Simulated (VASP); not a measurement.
# Li31YBr31 (a cell with a defect) in VASP: single point with PBEsol

Aim: the single point of Li31YBr31 (a cell with a defect) with PBEsol.

Everything below comes from runs of VASP 6.6.1. Logs are shortened: lines on timing, memory, paths and dates and some standing lists are left out, and cuts for length are marked.

## Step 1: The cell of the first run

The cell holds a defect, 63 atoms: a = 10.823 Å, b = 10.823 Å, c = 10.823 Å, α = 90.00°, β = 90.00°, γ = 90.00°.

## Step 2: Single point, PBEsol

INCAR

```
PREC = Accurate
ENCUT = 650
EDIFF = 1E-6
ISMEAR = -1
SIGMA = 0.05
LREAL = Auto
LASPH = T
NELM = 120
ALGO = Normal
ISIF = 2
LWAVE = F
LCHARG = F
GGA = PS
NBANDS = 198
NELECT = 322.0
ISYM = 0
GGA_COMPAT = F
```

KPOINTS

```
Automatic mesh
0
Gamma
  1 1 1
  0.25 0.25 0.25
```

POSCAR

```
Li31YBr31
1.0
   10.8226280000      0.0000000000      0.0000000000
    0.0000000000     10.8226280000      0.0000000000
    0.0000000000      0.0000000000     10.8226280000
Br Li Y
31 31 1
Direct
    0.2503000000      0.0001320000      0.0002940000
    0.2499500000      0.9999360000      0.5001210000
    0.2499970000      0.4999890000      0.0001560000
    0.7491360000      0.9998800000      0.0001790000
    0.7486880000      0.9995630000      0.5001990000
    0.7487380000      0.4999760000      0.9999210000
    0.7265540000      0.5001600000      0.5005780000
    0.9975760000      0.2492150000      0.9972480000
    0.9994070000      0.2481500000      0.4979070000
    0.9969880000      0.7507710000      0.0035220000
    0.9996620000      0.7513590000      0.5023670000
    0.5023700000      0.2493650000      0.9987530000
    0.5040980000      0.2426240000      0.4986980000
    0.5016910000      0.7502960000      0.0010700000
    0.5035690000      0.7573060000      0.5014190000
    0.9975750000      0.9970600000      0.2494990000
    0.9970410000      0.0032910000      0.7510460000
    0.9993590000      0.4976940000      0.2482730000
    0.9997160000      0.5021030000      0.7514940000
    0.5023650000      0.9984970000      0.2495800000
    0.5017400000      0.0008050000      0.7504900000
    0.5039890000      0.4984780000      0.2428000000
    0.5036750000      0.5011850000      0.7574610000
    0.2488310000      0.2306570000      0.2308220000
    0.2531380000      0.2533650000      0.7469650000
    0.2532160000      0.7467420000      0.2536030000
    0.2469980000      0.7699950000      0.7701360000
    0.7489400000      0.2485770000      0.2486690000
    0.7490090000      0.2510670000      0.7490270000
    0.7490680000      0.7489380000      0.2511000000
    0.7483220000      0.7514660000      0.7515280000
    0.0012330000      0.9999080000      0.0001980000
    0.0013220000      0.9998770000      0.5002460000
    0.0013190000      0.5000400000      0.0001270000
    0.1273260000      0.4995230000      0.5003600000
    0.4982850000      0.9995850000      0.9998820000
    0.4949000000      0.9994110000      0.5001650000
    0.4948670000      0.4997510000      0.9996600000
    0.2475930000      0.2502010000      0.9891180000
    0.2448970000      0.2622130000      0.4707720000
    0.2471050000      0.7500010000      0.0112390000
    0.2456390000      0.7363150000      0.5307380000
    0.7516170000      0.2516960000      0.9986800000
    0.7567570000      0.2552490000      0.4992160000
    0.7511800000      0.7483580000      0.0014280000
    0.7567470000      0.7451570000      0.5014290000
    0.2476230000      0.9889190000      0.2504310000
    0.2470510000      0.0110480000      0.7501940000
    0.2446860000      0.4706020000      0.2628390000
    0.2458400000      0.5307070000      0.7368770000
    0.7515950000      0.9985440000      0.2517910000
    0.7511790000      0.0011540000      0.7485270000
    0.7566750000      0.4989130000      0.2554220000
    0.7568160000      0.5012120000      0.7452640000
    0.0002180000      0.2505150000      0.2507830000
    0.0040790000      0.2552260000      0.7448190000
    0.0040760000      0.7445510000      0.2554840000
    0.9989430000      0.7496470000      0.7498840000
    0.4958330000      0.2465750000      0.2467180000
    0.4990970000      0.2455070000      0.7543570000
    0.4991520000      0.7541580000      0.2457060000
    0.4926610000      0.7524360000      0.7526190000
    0.4339670000      0.5001550000      0.5003770000
```

Potentials or basis: VASP PAW PBE potentials, release 64 (Br, Li_sv, Y_sv).

Run with:

```bash
$ cat potpaw_PBE.64/Br/POTCAR potpaw_PBE.64/Li_sv/POTCAR potpaw_PBE.64/Y_sv/POTCAR > POTCAR
$ mpirun -np 1 vasp_std > vasp.out
```

OUTCAR:

```text
PREC = Accurate
   ENCUT = 650
   EDIFF = 1E-6
   ISMEAR = -1
   LREAL = Auto
   LASPH = T
   NELM = 120
   ISIF = 2
   GGA = PS
   NELECT = 322.0
   ISYM = 0

 ion  position               nearest neighbor table
   1  0.250  0.000  0.000-  36 2.68  32 2.70
   2  0.250  1.000  0.500-  37 2.65  33 2.69
   3  0.250  0.500  0.000-  38 2.65  34 2.69
   4  0.749  1.000  0.000-
   5  0.749  1.000  0.500-  52 2.69  51 2.69
   6  0.749  0.500  1.000-  43 2.69  45 2.69
   7  0.727  0.500  0.501-  54 2.67  44 2.67  46 2.67  53 2.67  63 3.17
   8  0.998  0.249  0.997-  43 2.66  32 2.70
   9  0.999  0.248  0.498-  44 2.63  56 2.67  55 2.67  40 2.68  33 2.69
  10  0.997  0.751  0.004-  45 2.66  32 2.70
  11  1.000  0.751  0.502-  46 2.63  57 2.67  58 2.68  42 2.68  33 2.69
  12  0.502  0.249  0.999-  60 2.65  59 2.68  43 2.70
  13  0.504  0.243  0.499-  37 2.63  63 2.89
  14  0.502  0.750  0.001-  61 2.65  62 2.69  36 2.70
  15  0.504  0.757  0.501-  37 2.62  63 2.88
  16  0.998  0.997  0.249-  51 2.66  32 2.70
  17  0.997  0.003  0.751-  52 2.66  32 2.70
  18  0.999  0.498  0.248-  53 2.63  57 2.67  55 2.68  49 2.68  34 2.69
  19  1.000  0.502  0.751-  54 2.63  56 2.67  58 2.68  50 2.69  34 2.69
  20  0.502  0.998  0.250-  61 2.64  59 2.69  51 2.70
  21  0.502  0.001  0.750-  60 2.65  62 2.69
  22  0.504  0.498  0.243-  38 2.63  63 2.89
  23  0.504  0.501  0.757-  38 2.62  63 2.88
  24  0.249  0.231  0.231-  40 2.62  49 2.62  39 2.62  47 2.62  59 2.68
  25  0.253  0.253  0.747-  39 2.62  48 2.62  60 2.66  56 2.70
  26  0.253  0.747  0.254-  47 2.62  41 2.62  61 2.66  57 2.70
  27  0.247  0.770  0.770-  50 2.61  42 2.62  48 2.62  41 2.62  62 2.67
  28  0.749  0.249  0.249-
  29  0.749  0.251  0.749-
  30  0.749  0.749  0.251-
  31  0.748  0.751  0.752-
  32  0.001  1.000  0.000-   1 2.70  10 2.70  17 2.70  16 2.70   8 2.70
  33  0.001  1.000  0.500-   9 2.69  11 2.69   2 2.69
  34  0.001  0.500  0.000-  18 2.69  19 2.69   3 2.69
  35  0.127  0.500  0.500-  63 3.32
  36  0.498  1.000  1.000-   1 2.68  14 2.70
  37  0.495  0.999  0.500-  15 2.62  13 2.63   2 2.65
  38  0.495  0.500  1.000-  23 2.62  22 2.63   3 2.65
  39  0.248  0.250  0.989-  25 2.62  24 2.62
  40  0.245  0.262  0.471-  24 2.62   9 2.68  63 3.30
  41  0.247  0.750  0.011-  27 2.62  26 2.62
  42  0.246  0.736  0.531-  27 2.62  11 2.68  63 3.29
  43  0.752  0.252  0.999-   8 2.66   6 2.69  12 2.70
  44  0.757  0.255  0.499-   9 2.63   7 2.67
  45  0.751  0.748  0.001-  10 2.66   6 2.69
  46  0.757  0.745  0.501-  11 2.63   7 2.67
  47  0.248  0.989  0.250-  26 2.62  24 2.62
  48  0.247  0.011  0.750-  27 2.62  25 2.62
  49  0.245  0.471  0.263-  24 2.62  18 2.68  63 3.30
  50  0.246  0.531  0.737-  27 2.61  19 2.69  63 3.29
  51  0.752  0.999  0.252-  16 2.66   5 2.69  20 2.70
  52  0.751  0.001  0.749-  17 2.66   5 2.69
[... 218 lines left out ...]
   ISYM   =      0    0-nonsym 1-usesym 2-fastsym
   POTIM  = 0.5000    time-step for ionic-motion
   TEBEG  =    0.0;   TEEND  =   0.0 temperature during run
   PSTRESS=    0.0 pullay stress
   NELECT =     322.0000    total number of electrons
   NUPDOWN=      -1.0000    fix difference up-down
   EMIN   =  10.00;   EMAX   =-10.00  energy-range for DOS
   EFERMI =   0.00;   METHOD = LEGACY
   ISMEAR =    -1;   SIGMA  =   0.05  broadening in eV -4-tet -1-fermi 0-gaus
   EFERMI_NEDOS =   21; number of points for ismear=-14 and -15
   IALGO  =     38    algorithm
   IMIX   =      4    mixing-type and parameters
     AMIX     =   0.40;   BMIX     =  1.00
     AMIX_MAG =   1.60;   BMIX_MAG =  1.00
  volume/ion in A,a.u.               =      20.12       135.79
  Fermi-wavevector in a.u.,A,eV,Ry     =   1.036798  1.959264 14.625578  1.074950
  Thomas-Fermi vector in A             =   2.171205
   LORBIT       =      0    0 simple, 1 ext, 2 COOP (PROOUT), +10 PAW based schemes
   GGA     = PS    functional components
   LHFCALC =     F    Hartree Fock is set to
   AEXX    =    0.0000 exact exchange contribution
   IVDW    =     0    specifies the selected vdW correction
   LEPSILON=     F    determine dielectric tensor
   LRPA    =     F    only Hartree local field effects (RPA)
 non-spin polarized calculation
  energy-cutoff  :      650.00
  volume of cell :     1267.65
 maximum number of plane-waves:     47708
 NGX is ok and might be reduce to    90
   NGX = 45   NGY = 45   NGZ = 45

 number of electron     321.9999887 magnetization

 Free energy of the ion-electron system (eV)
  ---------------------------------------------------
  ext. energy  EPLUGINS =         0.00000000
  ---------------------------------------------------
  free energy    TOTEN  =      -213.97899465 eV

  energy without entropy =     -213.90401334  energy(sigma->0) =     -213.94150399

 E-fermi :   5.1480     XC(G=0):  -8.8086

 val. band max:        5.0759243215   @ k =   0.2500  -0.2500   0.2500
 cond. band min:       5.2168837366   @ k =  -0.2500  -0.2500   0.2500
 fundamental gap:      0.1409594152
 Fermi energy:         5.1480213502

 k-point     1 :       0.2500    0.2500    0.2500
  band No.  band energies     occupation
      1     -43.3171      2.00000
      2     -43.3059      2.00000
      3     -43.2606      2.00000
      4     -43.2593      2.00000
      5     -43.2257      2.00000
      6     -43.1877      2.00000
[... 693 lines left out ...]
    172       6.8218      0.00000
    173       6.9138      0.00000
 [bands above 173 left out]

------------------------ aborting loop because EDIFF is reached ----------------------------------------

  FORCE on cell =-STRESS in cart. coord.  units (eV):
  Direction    XX          YY          ZZ          XY          YZ          ZX
  --------------------------------------------------------------------------------------
  -------------------------------------------------------------------------------------
  Total        7.3161703     10.3919760     10.3942103     -0.0438860      2.7003142     -0.0363088
  in kB        9.2469008     13.1344086     13.1372326     -0.0554674      3.4129246     -0.0458907
  external PRESSURE =      11.8395140 kB  Pullay stress =       0.0000000 kB

 VOLUME and BASIS-vectors are now :
 -----------------------------------------------------------------------------
  energy-cutoff  :      650.00
  volume of cell :     1267.65
      direct lattice vectors                 reciprocal lattice vectors
    10.822628000  0.000000000  0.000000000     0.092399000  0.000000000  0.000000000
     0.000000000 10.822628000  0.000000000     0.000000000  0.092399000  0.000000000
     0.000000000  0.000000000 10.822628000     0.000000000  0.000000000  0.092399000

 POSITION                                       TOTAL-FORCE (eV/Angst)
 -----------------------------------------------------------------------------------
      2.70890      0.00143      0.00318         0.009424     -0.000005      0.001728
      2.70512     10.82194      5.41262        -0.001928      0.002648      0.002862
      2.70562      5.41119      0.00169        -0.004060      0.002741     -0.001885
      8.10762     10.82133      0.00194        -0.006688      0.001927     -0.001534
      8.10277     10.81790      5.41347         0.002652      0.007194     -0.001122
      8.10331      5.41105     10.82177         0.000488      0.000298      0.001084
[... 55 lines left out ...]
      5.33189      8.14333      8.14532         0.027024      0.010551      0.011456
      4.69666      5.41299      5.41539         0.002862     -0.026578     -0.024515
 -----------------------------------------------------------------------------------
    total drift:                                0.014749      0.010041      0.002060

  FREE ENERGIE OF THE ION-ELECTRON SYSTEM (eV)
  ---------------------------------------------------
  free  energy   TOTEN  =      -213.9789946464 eV

  energy  without entropy=     -213.9040133382  energy(sigma->0) =     -213.94150399
```

It took 55 min on 1 thread of Intel Xeon 8259CL, shared host; peak memory 1.8 GiB.

What came out:

```yaml
Free_energy: -213.9790 eV
Largest_force: 0.061 eV/Å
```

Forces in eV/Å, atoms in the order of the input:
```
Br   0.009  0.000  0.002
Br  -0.002  0.003  0.003
Br  -0.004  0.003 -0.002
Br  -0.007  0.002 -0.002
Br   0.003  0.007 -0.001
Br   0.000  0.000  0.001
Br  -0.005 -0.001 -0.010
Br  -0.003  0.001  0.002
Br   0.005  0.007 -0.006
Br   0.006 -0.001 -0.009
Br   0.003 -0.003  0.009
Br  -0.004 -0.003  0.006
Br  -0.013 -0.011 -0.010
Br   0.002  0.002 -0.005
Br  -0.001  0.009  0.009
Br  -0.002  0.002  0.000
Br   0.002 -0.008 -0.002
Br   0.006 -0.007  0.010
Br   0.003  0.011  0.000
Br  -0.005  0.010 -0.002
Br   0.000 -0.003  0.005
Br  -0.009 -0.008 -0.007
Br  -0.002  0.012  0.016
Br  -0.015  0.022  0.023
Br  -0.009 -0.046  0.038
Br  -0.011  0.037 -0.045
Br  -0.003 -0.030 -0.029
Br   0.001  0.001  0.005
Br   0.005 -0.005  0.003
Br   0.003 -0.002  0.002
Br   0.004 -0.005  0.000
Li  -0.002  0.002  0.002
Li   0.005 -0.005  0.000
Li   0.006 -0.003 -0.004
Li  -0.003  0.009  0.001
Li  -0.002 -0.001  0.001
Li   0.002  0.016 -0.002
Li   0.002  0.002  0.014
Li  -0.004  0.004 -0.015
Li   0.017  0.005  0.042
Li  -0.001 -0.006  0.027
Li  -0.003  0.010 -0.054
Li   0.003 -0.001  0.001
Li  -0.003 -0.003 -0.007
Li  -0.001  0.000 -0.002
Li   0.002 -0.001  0.004
Li  -0.003 -0.015  0.003
Li   0.001  0.027 -0.006
Li   0.020  0.042  0.002
Li  -0.005 -0.053  0.006
Li   0.003  0.001  0.001
Li   0.000  0.001  0.000
Li  -0.002 -0.006  0.000
Li   0.001  0.004  0.002
Li  -0.009 -0.004 -0.004
Li   0.013  0.003  0.003
Li   0.013  0.001  0.005
Li  -0.012 -0.002 -0.001
Li   0.009 -0.003 -0.002
Li  -0.017  0.008 -0.014
Li  -0.017 -0.014  0.008
Li   0.027  0.011  0.011
Y    0.003 -0.027 -0.025
```

Levels at points of the mesh, in eV from the Fermi level:
```csv
k point,band 158,band 159,band 160,band 161,band 162,band 163,band 164,band 165
"(0.25, 0.25, 0.25)",-4.70,-4.68,-1.14,-0.13,0.14,0.28,0.90,1.05
```

Caveat: the cell carries a net charge on a neutralising background, which shifts energy and pressure; the cell is charged against a uniform background, so pressure and absolute levels hang on convention; the PAW data sets were made with another functional, which shifts forces and pressure a little.
